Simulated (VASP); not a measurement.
# Ta3N (P-3m1) in VASP: a series of runs

The runs below take Ta3N through single point, with PBEsol+U.

Everything below comes from runs of VASP 6.6.1. Logs are shortened: lines on timing, memory, paths and dates and some standing lists are left out, and cuts for length are marked.

## 1. The cell of the first run

Symmetry: P-3m1, No. 164, trigonal system. Conventional cell: a = 2.996 Å, b = 2.996 Å, c = 7.662 Å, α = 90.00°, β = 90.00°, γ = 120.00°. Within 3.2 Å of Ta (site symmetry 3m) lie 3 N at 2.18 Å and 12 Ta at 3.00 to 3.18 Å. Ta (site symmetry -3m) has 12 Ta at 3.00 to 3.04 Å and 2 N at 3.83 Å within 3.9 Å. Within 3.0 Å of N (site symmetry -3m) lie 6 Ta at 2.18 Å and 6 N at 3.00 Å.

## 2. Single point, PBEsol+U

Contents of INCAR:

```
SYSTEM = Ta3N
PREC = Accurate
ENCUT = 1330
EDIFF = 1E-6
ISMEAR = -1
SIGMA = 0.05
LREAL = .False.
LASPH = .True.
NELM = 200
ALGO = Normal
ISIF = 2
LWAVE = .False.
LCHARG = .True.
LMAXMIX = 4
LDAU = .True.
LDAUTYPE = 2
LDAUL = 2 -1
LDAUU = 6 0
LDAUJ = 0 0
LDAUPRINT = 1
GGA = PS
LELF = .True.
LVHAR = .True.
NBANDS = 30
GGA_COMPAT = .False.
```

Contents of KPOINTS:

```
Automatic mesh
0
Gamma
  10 10 4
  0 0 0
```

Contents of POSCAR:

```
Ta3N
1.0
    2.9959233389      0.0000000000      0.0000000000
   -1.4979616695      2.5945457193      0.0000000000
    0.0000000000      0.0000000000      7.6615764974
Ta N
3 1
Direct
    0.6666666667      0.3333333333      0.8261746816
    0.3333333333      0.6666666667      0.1738253184
    0.0000000000      0.0000000000      0.5000000000
    0.0000000000      0.0000000000      0.0000000000
```

Potentials or basis: VASP PAW PBE potentials, release 64 (Ta_sv_GW, N_h).

Started as:

```console
> cat potpaw_PBE.64/Ta_sv_GW/POTCAR potpaw_PBE.64/N_h/POTCAR > POTCAR
> mpirun -np 1 vasp_std > vasp.out
```

OUTCAR:

```text
SYSTEM = Ta3N
   PREC = Accurate
   ENCUT = 1330
   EDIFF = 1E-6
   ISMEAR = -1
   LREAL = .False.
   LASPH = .True.
   NELM = 200
   ISIF = 2
   GGA = PS

 ion  position               nearest neighbor table
   1  0.667  0.333  0.826-   4 2.18   4 2.18   4 2.18   3 3.04   3 3.04   3 3.04   2 3.18   2 3.18
                             2 3.18
   2  0.333  0.667  0.174-   4 2.18   4 2.18   4 2.18   3 3.04   3 3.04   3 3.04   1 3.18   1 3.18
                             1 3.18
   3  0.000  0.000  0.500-   1 3.04   2 3.04   1 3.04   2 3.04   1 3.04   2 3.04
   4  0.000  0.000  0.000-   1 2.18   2 2.18   1 2.18   2 2.18   1 2.18   2 2.18

  LATTYP: Found a hexagonal cell.
 ALAT       =     2.9959233389
 C/A-ratio  =     2.5573339604

  Lattice vectors:

 A1 = (   2.9959233389,   0.0000000000,   0.0000000000)
 A2 = (  -1.4979616695,   2.5945457193,   0.0000000000)
 A3 = (   0.0000000000,   0.0000000000,   7.6615764974)

Analysis of symmetry for initial positions (statically):
=====================================================================
 Subroutine PRICEL returns:
 Original cell was already a primitive cell.

 Routine SETGRP: Setting up the symmetry group for a
 hexagonal supercell.

 Subroutine GETGRP returns: Found 12 space group operations
 (whereof 12 operations were pure point group operations)
 out of a pool of 24 trial point group operations.

The static configuration has the point symmetry D_3d.

Analysis of symmetry for dynamics (positions and initial velocities):
=====================================================================
 Subroutine PRICEL returns:
 Original cell was already a primitive cell.

 Routine SETGRP: Setting up the symmetry group for a
 hexagonal supercell.

 Subroutine GETGRP returns: Found 12 space group operations
 (whereof 12 operations were pure point group operations)
 out of a pool of 24 trial point group operations.

The dynamic configuration has the point symmetry D_3d.

 Subroutine INISYM returns: Found 12 space group operations
 (whereof 12 operations are pure point group operations),
 and found     1 'primitive' translations

----------------------------------------------------------------------------------------

                                     Primitive cell

  volume of cell :      59.5539

  direct lattice vectors                    reciprocal lattice vectors
     2.995923339  0.000000000  0.000000000     0.333786912  0.192711964  0.000000000
    -1.497961669  2.594545719  0.000000000     0.000000000  0.385423927  0.000000000
     0.000000000  0.000000000  7.661576497     0.000000000  0.000000000  0.130521440

  length of vectors
     2.995923339  2.995923339  7.661576497     0.385423927  0.385423927  0.130521440

  position of ions in fractional coordinates (direct lattice)
     0.666666667  0.333333333  0.826174682
     0.333333333  0.666666667  0.173825318
     0.000000000  0.000000000  0.500000000
     0.000000000  0.000000000  0.000000000

  ion indices of the primitive-cell ions
   primitive index   ion index
                 1           1
                 2           2
                 3           3
                 4           4

----------------------------------------------------------------------------------------

 KPOINTS: Automatic mesh

Automatic generation of k-mesh.
 Grid dimensions read from file:
 generate k-points for:   10   10    4

 Generating k-lattice:

  Cartesian coordinates                     Fractional coordinates (reciprocal lattice)
     0.033378691  0.019271196  0.000000000     0.100000000  0.000000000  0.000000000
     0.000000000  0.038542393  0.000000000     0.000000000  0.100000000  0.000000000
     0.000000000  0.000000000  0.032630360     0.000000000  0.000000000  0.250000000

  Length of vectors
     0.038542393  0.038542393  0.032630360

  Shift w.r.t. Gamma in fractional coordinates (k-lattice)
     0.000000000  0.000000000  0.000000000

 Subroutine IBZKPT returns following result:
 ===========================================

 Found     50 irreducible k-points:

 Following reciprocal coordinates:
            Coordinates               Weight
  0.000000  0.000000  0.000000      1.000000
  0.100000  0.000000  0.000000      6.000000
  0.200000  0.000000  0.000000      6.000000
  0.300000  0.000000  0.000000      6.000000
  0.400000  0.000000  0.000000      6.000000
  0.500000  0.000000  0.000000      3.000000
[... 16 lines left out ...]
  0.000000  0.400000  0.250000      6.000000
  0.500000  0.000000  0.250000      6.000000
 [... further k-points ...]
   k-points           NKPTS =     50   k-points in BZ     NKDIM =     50   number of bands    NBANDS=     30
   number of dos      NEDOS =    301   number of ions     NIONS =      4
   total plane-waves  NPLWV = 124416
   dimension x,y,z NGX =    36 NGY =   36 NGZ =   96
   dimension x,y,z NGXF=    72 NGYF=   72 NGZF=  192
   ions per type =               3   1
   NGX,Y,Z   is equivalent  to a cutoff of  19.98, 19.98, 20.83 a.u.
   NGXF,Y,Z  is equivalent  to a cutoff of  39.95, 39.95, 41.66 a.u.
 SYSTEM =  Ta3N
   PREC   = accura    normal or accurate (medium, high low for compatibility)
   ISTART =      0    job   : 0-new  1-cont  2-samecut
   ICHARG =      2    charge: 1-file 2-atom 10-const
   ISPIN  =      1    spin polarized calculation?
   LNONCOLLINEAR =      F non collinear calculations
   LSORBIT =      F    spin-orbit coupling
   LASPH  =      T    aspherical Exc in radial PAW
   ENCUT  = 1330.0 eV  97.75 Ry    9.89 a.u.   8.91  8.91 22.78*2*pi/ulx,y,z
   NELM   =    200;   NELMIN=  2; NELMDL= -5     # of ELM steps
   EDIFF  = 0.1E-05   stopping-criterion for ELM
   LREAL  =      F    real-space projection
   EDIFFG = 0.1E-04   stopping-criterion for IOM
   NSW    =      0    number of steps for IOM
   IBRION =     -1    ionic relax: 0-MD 1-quasi-New 2-CG
   NFREE  =      0    steps in history (QN), initial steepest desc. (CG)
   ISIF   =      2    stress and relaxation
   ISYM   =      2    0-nonsym 1-usesym 2-fastsym
   POTIM  = 0.5000    time-step for ionic-motion
   TEBEG  =    0.0;   TEEND  =   0.0 temperature during run
   PSTRESS=    0.0 pullay stress
   NELECT =      44.0000    total number of electrons
   NUPDOWN=      -1.0000    fix difference up-down
   EMIN   =  10.00;   EMAX   =-10.00  energy-range for DOS
   EFERMI =   0.00;   METHOD = LEGACY
   ISMEAR =    -1;   SIGMA  =   0.05  broadening in eV -4-tet -1-fermi 0-gaus
   EFERMI_NEDOS =   21; number of points for ismear=-14 and -15
   IALGO  =     38    algorithm
   IMIX   =      4    mixing-type and parameters
     AMIX     =   0.40;   BMIX     =  1.00
     AMIX_MAG =   1.60;   BMIX_MAG =  1.00
  volume/ion in A,a.u.               =      14.89       100.47
  Fermi-wavevector in a.u.,A,eV,Ry     =   1.479979  2.796756 29.801371  2.190339
  Thomas-Fermi vector in A             =   2.594070
   LORBIT       =      0    0 simple, 1 ext, 2 COOP (PROOUT), +10 PAW based schemes
 LDA+U is selected, type is set to LDAUTYPE =  2
   angular momentum for each species LDAUL =     2   -1
   U (eV)           for each species LDAUU =   6.0  0.0
   J (eV)           for each species LDAUJ =   0.0  0.0
   GGA     = PS    functional components
   LHFCALC =     F    Hartree Fock is set to
   AEXX    =    0.0000 exact exchange contribution
   IVDW    =     0    specifies the selected vdW correction
   LEPSILON=     F    determine dielectric tensor
   LRPA    =     F    only Hartree local field effects (RPA)
 non-spin polarized calculation
  energy-cutoff  :     1330.00
  volume of cell :       59.55
 maximum number of plane-waves:      6595
   NGX = 17   NGY = 17   NGZ = 45

atom =   1  type =  1  l = 2

 onsite density matrix

spin component  1

  0.2151  0.0000  0.0000  0.0098  0.0000
  0.0000  0.1921  0.0000 -0.0000  0.0098
  0.0000  0.0000  0.2434  0.0000  0.0000
  0.0098 -0.0000  0.0000  0.1921 -0.0000
  0.0000  0.0098  0.0000 -0.0000  0.2151

spin component  2

  0.2151  0.0000  0.0000  0.0098  0.0000
  0.0000  0.1921  0.0000 -0.0000  0.0098
  0.0000  0.0000  0.2434  0.0000  0.0000
  0.0098 -0.0000  0.0000  0.1921 -0.0000
  0.0000  0.0098  0.0000 -0.0000  0.2151
[... 67 lines left out ...]
 occupancies and eigenvectors

  o =  0.1269  v = -0.4275  0.4704  0.0000  0.7196 -0.2795  0.0000  0.0000  0.0000  0.0000  0.0000      0.0000  0.0000  0.0000  0.0000  0.0000  0.0000  0.0000  0.0000  0.0000  0.0000
  o =  0.1269  v =  0.0000  0.0000  0.0000  0.0000  0.0000 -0.4275  0.4704  0.0000  0.7196 -0.2795      0.0000  0.0000  0.0000  0.0000  0.0000  0.0000  0.0000  0.0000  0.0000  0.0000
  o =  0.1269  v = -0.2795 -0.7196  0.0000  0.4704  0.4275  0.0000  0.0000  0.0000  0.0000  0.0000      0.0000  0.0000  0.0000  0.0000  0.0000  0.0000  0.0000  0.0000  0.0000  0.0000
  o =  0.1269  v =  0.0000  0.0000  0.0000  0.0000  0.0000 -0.2795 -0.7196  0.0000  0.4704  0.4275      0.0000  0.0000  0.0000  0.0000  0.0000  0.0000  0.0000  0.0000  0.0000  0.0000
  o =  0.2213  v =  0.0000  0.0000  0.0000  0.0000  0.0000  0.7196  0.2795 -0.0000  0.4275  0.4704      0.0000  0.0000  0.0000  0.0000  0.0000  0.0000  0.0000  0.0000  0.0000  0.0000
  o =  0.2213  v =  0.7196  0.2795 -0.0000  0.4275  0.4704  0.0000  0.0000  0.0000  0.0000  0.0000      0.0000  0.0000  0.0000  0.0000  0.0000  0.0000  0.0000  0.0000  0.0000  0.0000
  o =  0.2213  v =  0.0000  0.0000  0.0000  0.0000  0.0000  0.4704 -0.4275 -0.0000  0.2795 -0.7196      0.0000  0.0000  0.0000  0.0000  0.0000  0.0000  0.0000  0.0000  0.0000  0.0000
  o =  0.2213  v =  0.4704 -0.4275 -0.0000  0.2795 -0.7196  0.0000  0.0000  0.0000  0.0000  0.0000      0.0000  0.0000  0.0000  0.0000  0.0000  0.0000  0.0000  0.0000  0.0000  0.0000
  o =  0.2798  v =  0.0000  0.0000  1.0000  0.0000  0.0000  0.0000  0.0000  0.0000  0.0000  0.0000      0.0000  0.0000  0.0000  0.0000  0.0000  0.0000  0.0000  0.0000  0.0000  0.0000
  o =  0.2798  v =  0.0000  0.0000  0.0000  0.0000  0.0000  0.0000  0.0000  1.0000  0.0000  0.0000      0.0000  0.0000  0.0000  0.0000  0.0000  0.0000  0.0000  0.0000  0.0000  0.0000

 number of electron      44.0000000 magnetization

 Free energy of the ion-electron system (eV)
  ---------------------------------------------------
  ext. energy  EPLUGINS =         0.00000000
  ---------------------------------------------------
  free energy    TOTEN  =       -40.63314248 eV

  energy without entropy =      -40.60813321  energy(sigma->0) =      -40.62063785

 E-fermi :  12.0595     XC(G=0): -13.2731

 val. band max:       12.0132094604   @ k =   0.5000   0.0000   0.2500
 cond. band min:      12.0608013042   @ k =   0.2000   0.0000   0.2500
 fundamental gap:      0.0475918438
 Fermi energy:        12.0595144806

 k-point     1 :       0.0000    0.0000    0.0000
  band No.  band energies     occupation
      1     -57.6069      2.00000
      2     -57.5838      2.00000
      3     -57.0980      2.00000
      4     -24.3110      2.00000
      5     -24.0423      2.00000
      6     -23.6824      2.00000
[... 781 lines left out ...]
     29      17.5504      0.00000
     30      17.7569      0.00000

 [... further k-points ...]

------------------------ aborting loop because EDIFF is reached ----------------------------------------

  FORCE on cell =-STRESS in cart. coord.  units (eV):
  Direction    XX          YY          ZZ          XY          YZ          ZX
  --------------------------------------------------------------------------------------
  -------------------------------------------------------------------------------------
  Total        5.3155927      5.3155927      4.0943598     -0.0000000      0.0000000      0.0000000
  in kB      143.0052937    143.0052937    110.1504864     -0.0000000      0.0000000      0.0000000
  external PRESSURE =     132.0536913 kB  Pullay stress =       0.0000000 kB

 VOLUME and BASIS-vectors are now :
 -----------------------------------------------------------------------------
  energy-cutoff  :     1330.00
  volume of cell :       59.55
      direct lattice vectors                 reciprocal lattice vectors
     2.995923339  0.000000000  0.000000000     0.333786912  0.192711964  0.000000000
    -1.497961669  2.594545719  0.000000000     0.000000000  0.385423927  0.000000000
     0.000000000  0.000000000  7.661576497     0.000000000  0.000000000  0.130521440

 POSITION                                       TOTAL-FORCE (eV/Angst)
 -----------------------------------------------------------------------------------
      1.49796      0.86485      6.32980         0.000000      0.000000     -0.604281
     -0.00000      1.72970      1.33178        -0.000000      0.000000      0.604281
      0.00000      0.00000      3.83079        -0.000000      0.000000      0.000000
      0.00000      0.00000      0.00000        -0.000000      0.000000      0.000000
 -----------------------------------------------------------------------------------
    total drift:                               -0.000000      0.000000      0.000000

  FREE ENERGIE OF THE ION-ELECTRON SYSTEM (eV)
  ---------------------------------------------------
  free  energy   TOTEN  =       -40.6331424815 eV

  energy  without entropy=      -40.6081332119  energy(sigma->0) =      -40.62063785
```

Wall time 4.8 min (1 thread of Intel Xeon Platinum 8559C (Emerald Rapids), shared host); peak memory 0.56 GiB.

What came out:

```yaml
Free_energy: -40.6331 eV
Pressure: 13.2 GPa
Largest_force: 0.604 eV/Å
Band_gap_on_the_k_mesh: zero (bands 22 and 23 overlap by 0.59 eV)
```

Forces on the atoms (eV/Å):
```
Ta   0.000  0.000 -0.604
Ta   0.000  0.000  0.604
Ta   0.000  0.000  0.000
N    0.000  0.000  0.000
```

Stress tensor (GPa, compression positive):
```
14.30  0.00  0.00
 0.00 14.30  0.00
 0.00  0.00 11.02
```

Levels at points of the mesh, in eV from the Fermi level:
```
           k point  band 18  band 19  band 20  band 21  band 22  band 23  band 24  band 25  band 26  band 27
(0.00, 0.00, 0.00)    -4.07    -2.21    -0.58    -0.14    -0.14     0.67     0.67     0.69     2.06     2.06
(0.50, 0.00, 0.00)    -3.93    -3.20    -1.58    -0.67    -0.18     0.46     1.27     3.94     4.09     4.99
(0.00, 0.00, 0.50)    -4.60    -1.70    -1.41     0.01     0.01     0.86     0.86     0.97     1.67     1.67
(0.50, 0.00, 0.50)    -3.95    -2.97    -1.74    -1.42    -0.26     0.67     1.78     2.85     4.61     4.79
```

Eigenvalues of the final occupation matrices:
| site | spin | trace | eigenvalues |
| --- | --- | --- | --- |
| site 1 d | 1 | 1.06 | 0.19 0.19 0.22 0.22 0.24 |
| site 1 d | 2 | 1.06 | 0.19 0.19 0.22 0.22 0.24 |
| site 2 d | 1 | 1.06 | 0.19 0.19 0.22 0.22 0.24 |
| site 2 d | 2 | 1.06 | 0.19 0.19 0.22 0.22 0.24 |
| site 3 d | 1 | 0.98 | 0.13 0.13 0.22 0.22 0.28 |
| site 3 d | 2 | 0.98 | 0.13 0.13 0.22 0.22 0.28 |

Caveat: the cell stands under pressure; the PAW data sets were made with another functional, which shifts forces and pressure a little; spin-orbit coupling is left out, which moves the levels of the heavy elements; U without spin polarisation on a metal has little footing.

(Continued in part 2 of 2.)

The gap in the log of VASP goes by the Fermi energy; the results here count the filled bands.